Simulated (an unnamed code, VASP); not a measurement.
**One calculation of MgZr2O2, two programs**

INCAR

```
SYSTEM = MgZr2O2
ALGO = Normal
EDIFF = 1E-6
EDIFFG = -0.04
ENCUT = 600
GGA = PE
IBRION = 2
ISIF = 3
ISMEAR = 0
LASPH = .True.
LCHARG = .False.
LREAL = .False.
LWAVE = .False.
NELM = 80
NSW = 90
PREC = Accurate
SIGMA = 0.1
```

File KPOINTS:

```
k-points
0
Gamma
  4 4 6
  0 0 0
```

POSCAR

```
MgZr2O2
1.0
    4.3458463900      0.0000000000      0.0000000000
    0.0000000000      4.3458463900      0.0000000000
    0.0000000000      0.0000000000      3.7077133100
Mg Zr O
1 2 2
Direct
    0.5000000000      0.5000000000      0.0560400700
    0.5000000000      0.0000000000      0.6948171100
    0.0000000000      0.5000000000      0.6948171100
    0.5000000000      0.0000000000      0.1686621400
    0.0000000000      0.5000000000      0.1686621400
```

Input for the unnamed code:

```yaml
crystal:
  lattice:
    - [4.34584639, 0.0, 0.0]
    - [0.0, 4.34584639, 0.0]
    - [0.0, 0.0, 3.70771331]
  atoms:
    - { symbol: Mg, position: [0.5, 0.5, 0.05604007] }
    - { symbol: Zr, position: [0.5, 0.0, 0.69481711] }
    - { symbol: Zr, position: [0.0, 0.5, 0.69481711] }
    - { symbol: O, position: [0.5, 0.0, 0.16866214] }
    - { symbol: O, position: [0.0, 0.5, 0.16866214] }
basis:
  ecutwfc: 420
kpoints:
  mp_grid: { grid: [4, 4, 6] }
hamiltonian:
  xc: pbe
scf:
  occupations: { method: gaussian, width: 0.1 }
  lower_state_search: "off"
output:
  forces: true
  stress: true
  eigenvalues: true
relax:
  adjacent_minimum: "off"
  f_tol: 0.04
  max_steps: 70
  cell: { stress_tol: 0.4 }
```

Alike in both runs: task relaxation of cell and atoms; functional PBE; k mesh 4 × 4 × 6; occupations gaussian, width 0.1 eV; no spin polarisation.

|  | VASP | unnamed code |
| --- | --- | --- |
| version | VASP 6.6.1 | unnamed code |
| potentials or method | VASP PAW PBE potentials, release 64 (Mg, Zr_sv, O), cutoff 600 eV | scalar-relativistic, plane waves, PAW |
| valence electrons in the cell | 38 | 46 |

|  | VASP | unnamed code | unnamed code less VASP |
| --- | --- | --- | --- |
| gap on the k mesh at the Fermi level, each at its own relaxed structure (eV) | none | none | - |
| relaxed volume (Å³/atom) | 16.61 | 16.63 | +0.023 |
| relaxed cell length with the largest relative difference (Å) | 4.436 | 4.440 | +0.0039 |

A gap of «none» marks a metal or a gap that the smearing closes. VASP's potentials hold 38 valence electrons a cell and the unnamed code's 46, so a difference there can come from the potentials and not from the codes.

The k mesh is coarse, so the values compare programs but aren't converged. Noted on VASP's run: the volume moved by over 15 %.

How long it took:

- unnamed code: 49 s of wall time on 1 thread of an Arm Neoverse V1, started by `dft run input.yaml --threads 1 --pin off --max-ram 2560MiB --backend cpu --events-out ev --progress --plain --runs-dir out`.

Each run was timed once on a shared host, so it is rough. The unnamed code's time covers its whole relaxation, of 9 steps. The unnamed code was a development build. These times show the scale of the cost.
